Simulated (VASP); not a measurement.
# Ti3Al5 (P4/mmm) in VASP: further runs, part 2 of 2

VASP 6.6.1. The steps go on from the part before.

### 3 Relaxation of cell and atoms, PBEsol

This run uses another cell than the first one, of 15.79 Å³/atom.

Input file INCAR:

```
SYSTEM = Ti3Al5
ALGO = Fast ; EDIFF = 1E-6
EDIFFG = -0.005 ; ENCUT = 600
GGA = PS ; IBRION = 2
ISIF = 3 ; ISMEAR = 0
LASPH = .TRUE. ; LCHARG = .FALSE.
LREAL = .FALSE. ; LWAVE = .FALSE.
NELM = 80 ; NSW = 100
PREC = Accurate ; SIGMA = 0.1
```

Input file KPOINTS:

```
k-points
0
G
  10 10 4
  0 0 0
```

Input file POSCAR:

```
Ti3Al5
1.0
    3.8953831800      0.0000000000      0.0000000000
    0.0000000000      3.8953831800      0.0000000000
    0.0000000000      0.0000000000      8.3260242100
Ti Al
3 5
Direct
    0.0000000000      0.0000000000      0.5000000000
    0.5000000000      0.5000000000      0.0000000000
    0.5000000000      0.5000000000      0.5000000000
    0.0000000000      0.5000000000      0.2504879700
    0.0000000000      0.5000000000      0.7495120300
    0.5000000000      0.0000000000      0.2504879700
    0.5000000000      0.0000000000      0.7495120300
    0.0000000000      0.0000000000      0.0000000000
```

Potentials or basis: VASP PAW PBE potentials, release 64 (Ti_sv, Al).

Command:

```console
$ cat potpaw_PBE.64/Ti_sv/POTCAR potpaw_PBE.64/Al/POTCAR > POTCAR
$ mpirun -np 1 vasp_std > vasp.out
```

OUTCAR:

```text
SYSTEM = Ti3Al5
   EDIFF = 1E-6
   EDIFFG = -0.005
   ENCUT = 600
   GGA = PS
   IBRION = 2
   ISIF = 3
   ISMEAR = 0
   LASPH = .TRUE.
   LREAL = .FALSE.
   NELM = 80
   NSW = 100
   PREC = Accurate

 ion  position               nearest neighbor table
   1  0.000  0.000  0.500-   3 2.75   3 2.75   3 2.75   3 2.75   7 2.85   4 2.85   4 2.85   5 2.85
                             5 2.85   6 2.85   7 2.85   6 2.85
   2  0.500  0.500  0.000-   8 2.75   8 2.75   8 2.75   8 2.75   4 2.85   6 2.85   7 2.85   5 2.85
                             4 2.85   5 2.85   6 2.85   7 2.85
   3  0.500  0.500  0.500-   1 2.75   1 2.75   1 2.75   1 2.75   7 2.85   4 2.85   6 2.85   7 2.85
                             5 2.85   4 2.85   5 2.85   6 2.85
   4  0.000  0.500  0.250-   6 2.75   6 2.75   6 2.75   6 2.75   3 2.85   3 2.85   1 2.85   1 2.85
                             2 2.85   2 2.85   8 2.85   8 2.85
   5  0.000  0.500  0.750-   7 2.75   7 2.75   7 2.75   7 2.75   3 2.85   3 2.85   1 2.85   1 2.85
                             2 2.85   2 2.85   8 2.85   8 2.85
   6  0.500  0.000  0.250-   4 2.75   4 2.75   4 2.75   4 2.75   3 2.85   1 2.85   1 2.85   3 2.85
                             2 2.85   2 2.85   8 2.85   8 2.85
   7  0.500  0.000  0.750-   5 2.75   5 2.75   5 2.75   5 2.75   3 2.85   1 2.85   1 2.85   3 2.85
                             2 2.85   2 2.85   8 2.85   8 2.85
   8  0.000  0.000  0.000-   2 2.75   2 2.75   2 2.75   2 2.75   7 2.85   4 2.85   4 2.85   5 2.85
                             5 2.85   6 2.85   7 2.85   6 2.85

  LATTYP: Found a simple tetragonal cell.
 ALAT       =     3.8953831800
 C/A-ratio  =     2.1374082665

  Lattice vectors:

 A1 = (   3.8953831800,   0.0000000000,   0.0000000000)
 A2 = (   0.0000000000,   3.8953831800,   0.0000000000)
 A3 = (   0.0000000000,   0.0000000000,   8.3260242100)

Analysis of symmetry for initial positions (statically):
=====================================================================
 Subroutine PRICEL returns:
 Original cell was already a primitive cell.

 Routine SETGRP: Setting up the symmetry group for a
 simple tetragonal supercell.

 Subroutine GETGRP returns: Found 16 space group operations
 (whereof 16 operations were pure point group operations)
 out of a pool of 16 trial point group operations.

The static configuration has the point symmetry D_4h.

Analysis of symmetry for dynamics (positions and initial velocities):
=====================================================================
 Subroutine PRICEL returns:
 Original cell was already a primitive cell.

 Routine SETGRP: Setting up the symmetry group for a
 simple tetragonal supercell.

 Subroutine GETGRP returns: Found 16 space group operations
 (whereof 16 operations were pure point group operations)
 out of a pool of 16 trial point group operations.

The dynamic configuration has the point symmetry D_4h.

 Subroutine INISYM returns: Found 16 space group operations
 (whereof 16 operations are pure point group operations),
 and found     1 'primitive' translations

----------------------------------------------------------------------------------------

                                     Primitive cell

  volume of cell :     126.3392

  direct lattice vectors                    reciprocal lattice vectors
[... 82 lines left out ...]
   number of dos      NEDOS =    301   number of ions     NIONS =      8
   total plane-waves  NPLWV =  71680
   dimension x,y,z NGX =    32 NGY =   32 NGZ =   70
   dimension x,y,z NGXF=    64 NGYF=   64 NGZF=  140
   ions per type =               3   5
   NGX,Y,Z   is equivalent  to a cutoff of  13.66, 13.66, 13.98 a.u.
   NGXF,Y,Z  is equivalent  to a cutoff of  27.31, 27.31, 27.95 a.u.
 SYSTEM =  Ti3Al5
   PREC   = accura    normal or accurate (medium, high low for compatibility)
   ISTART =      0    job   : 0-new  1-cont  2-samecut
   ICHARG =      2    charge: 1-file 2-atom 10-const
   ISPIN  =      1    spin polarized calculation?
   LNONCOLLINEAR =      F non collinear calculations
   LSORBIT =      F    spin-orbit coupling
   LASPH  =      T    aspherical Exc in radial PAW
   ENCUT  =  600.0 eV  44.10 Ry    6.64 a.u.   7.78  7.78 16.63*2*pi/ulx,y,z
   NELM   =     80;   NELMIN=  2; NELMDL= -5     # of ELM steps
   EDIFF  = 0.1E-05   stopping-criterion for ELM
   LREAL  =      F    real-space projection
   EDIFFG = -.5E-02   stopping-criterion for IOM
   NSW    =    100    number of steps for IOM
   IBRION =      2    ionic relax: 0-MD 1-quasi-New 2-CG
   NFREE  =      1    steps in history (QN), initial steepest desc. (CG)
   ISIF   =      3    stress and relaxation
   ISYM   =      2    0-nonsym 1-usesym 2-fastsym
   POTIM  = 0.5000    time-step for ionic-motion
   TEBEG  =    0.0;   TEEND  =   0.0 temperature during run
   PSTRESS=    0.0 pullay stress
   NELECT =      51.0000    total number of electrons
   NUPDOWN=      -1.0000    fix difference up-down
   EMIN   =  10.00;   EMAX   =-10.00  energy-range for DOS
   EFERMI =   0.00;   METHOD = LEGACY
   ISMEAR =     0;   SIGMA  =   0.10  broadening in eV -4-tet -1-fermi 0-gaus
   EFERMI_NEDOS =   21; number of points for ismear=-14 and -15
   IALGO  =     68    algorithm
   IMIX   =      4    mixing-type and parameters
     AMIX     =   0.40;   BMIX     =  1.00
     AMIX_MAG =   1.60;   BMIX_MAG =  1.00
  volume/ion in A,a.u.               =      15.79       106.57
  Fermi-wavevector in a.u.,A,eV,Ry     =   1.209908  2.286394 19.917248  1.463876
  Thomas-Fermi vector in A             =   2.345471
   LORBIT       =      0    0 simple, 1 ext, 2 COOP (PROOUT), +10 PAW based schemes
   GGA     = PS    functional components
   LHFCALC =     F    Hartree Fock is set to
   AEXX    =    0.0000 exact exchange contribution
   IVDW    =     0    specifies the selected vdW correction
   LEPSILON=     F    determine dielectric tensor
   LRPA    =     F    only Hartree local field effects (RPA)
 conjugate gradient relaxation of ions
 non-spin polarized calculation
 RMM-DIIS sequential band-by-band and
 Gauss-broadening in eV      SIGMA  =   0.10
  energy-cutoff  :      600.00
  volume of cell :      126.34
 maximum number of plane-waves:      4248
 NGX is ok and might be reduce to    32

--------------------------------------- Ionic step        1  -------------------------------------------

 number of electron      51.0000009 magnetization

 Free energy of the ion-electron system (eV)
  ---------------------------------------------------
  ext. energy  EPLUGINS =         0.00000000
  ---------------------------------------------------
  free energy    TOTEN  =       -48.70911240 eV

  energy without entropy =      -48.68216546  energy(sigma->0) =      -48.69563893

------------------------ aborting loop because EDIFF is reached ----------------------------------------

  FORCE on cell =-STRESS in cart. coord.  units (eV):
  Direction    XX          YY          ZZ          XY          YZ          ZX
  --------------------------------------------------------------------------------------
  -------------------------------------------------------------------------------------
  Total       -0.8474559     -0.8474559     -0.8372401      0.0000000     -0.0000000      0.0000000
  in kB      -10.7470596    -10.7470596    -10.6175070      0.0000000     -0.0000000      0.0000000
  external PRESSURE =     -10.7038754 kB  Pullay stress =       0.0000000 kB
[... 281 lines left out ...]
--------------------------------------- Ionic step        8  -------------------------------------------

 number of electron      51.0000009 magnetization

 Free energy of the ion-electron system (eV)
  ---------------------------------------------------
  ext. energy  EPLUGINS =         0.00000000
  ---------------------------------------------------
  free energy    TOTEN  =       -48.71768811 eV

  energy without entropy =      -48.69119285  energy(sigma->0) =      -48.70444048

 E-fermi :   8.5394     XC(G=0): -11.0832

 val. band max:        8.5361634223   @ k =   0.2000   0.2000   0.5000
 cond. band min:       8.5406858052   @ k =   0.4000   0.0000   0.5000
 fundamental gap:      0.0045223830
 Fermi energy:         8.5394154005

 k-point     1 :       0.0000    0.0000    0.0000
  band No.  band energies     occupation
      1     -47.9241      2.00000
      2     -47.7872      2.00000
      3     -47.4440      2.00000
      4     -24.3222      2.00000
      5     -24.3217      2.00000
      6     -24.3217      2.00000
[... 781 lines left out ...]
     29       9.6006      0.00000
     30      10.4044      0.00000

 [... further k-points ...]

------------------------ aborting loop because EDIFF is reached ----------------------------------------

  FORCE on cell =-STRESS in cart. coord.  units (eV):
  Direction    XX          YY          ZZ          XY          YZ          ZX
  --------------------------------------------------------------------------------------
  -------------------------------------------------------------------------------------
  Total       -0.0130286     -0.0130286     -0.0245257      0.0000000     -0.0000000      0.0000000
  in kB       -0.1667502     -0.1667502     -0.3138977      0.0000000     -0.0000000      0.0000000
  external PRESSURE =      -0.2157994 kB  Pullay stress =       0.0000000 kB
[... 23 lines left out ...]
  FREE ENERGIE OF THE ION-ELECTRON SYSTEM (eV)
  ---------------------------------------------------
  free  energy   TOTEN  =       -48.7176881061 eV

  energy  without entropy=      -48.6911928544  energy(sigma->0) =      -48.70444048

 reached required accuracy - stopping structural energy minimisation
```

Wall time 39 min (1 thread of Intel Xeon Platinum 8259CL at 2.50GHz (Skylake/Cascade Lake), shared host); peak memory 0.44 GiB.

Results:

```yaml
Free_energy: -48.7177 eV
Relaxed_volume: 15.65 Å³/atom
Relaxed_cell: a = 3.884 Å, b = 3.884 Å, c = 8.299 Å, α = 90.00°, β = 90.00°, γ = 90.00°
Space_group_after_relaxing_to_0.1_Å: P4/mmm (No. 123)
Energy_gained_by_relaxing: 1.1 meV/atom
Ionic_steps: 8
Pressure_after_relaxing: 0.0 GPa
Band_gap_on_the_k_mesh: zero (an odd number of electrons rules out a gap without spin polarisation)
```

Forces in eV/Å, atoms in the order of the input:
```
Ti   0.000  0.000  0.000
Ti   0.000  0.000  0.000
Ti   0.000  0.000  0.000
Al   0.000  0.000  0.003
Al   0.000  0.000 -0.003
Al   0.000  0.000  0.003
Al   0.000  0.000 -0.003
Al   0.000  0.000  0.000
```

The path:
| step | energy change (eV) | largest force (eV/Å) | pressure (GPa) | volume (Å³) |
| --- | --- | --- | --- | --- |
| 1 | 0.0000 | 0.1310 | -1.07 | 126.34 |
| 2 | -0.0058 | 0.0680 | 0.65 | 124.42 |
| 3 | -0.0066 | 0.0835 | 0.23 | 124.87 |
| 4 | -0.0066 | 0.0855 | 0.16 | 124.92 |
| 5 | -0.0079 | 0.0511 | 0.08 | 125.03 |
| 6 | -0.0085 | 0.0095 | -0.05 | 125.22 |
| 7 | -0.0086 | 0.0015 | -0.05 | 125.19 |
| 8 | -0.0086 | 0.0028 | -0.02 | 125.18 |

Final structure:
```xyz
8
Lattice="3.8838 0.0000 0.0000 0.0000 3.8838 0.0000 0.0000 0.0000 8.2992" Properties=species:S:1:pos:R:3 pbc="T T T"
Ti    0.0000    0.0000    4.1496
Ti    1.9419    1.9419    0.0000
Ti    1.9419    1.9419    4.1496
Al    0.0000    1.9419    2.0943
Al    0.0000    1.9419    6.2050
Al    1.9419    0.0000    2.0943
Al    1.9419    0.0000    6.2050
Al    0.0000    0.0000    0.0000
```

Caveat: the PAW data sets were made with another functional, which shifts forces and pressure a little.
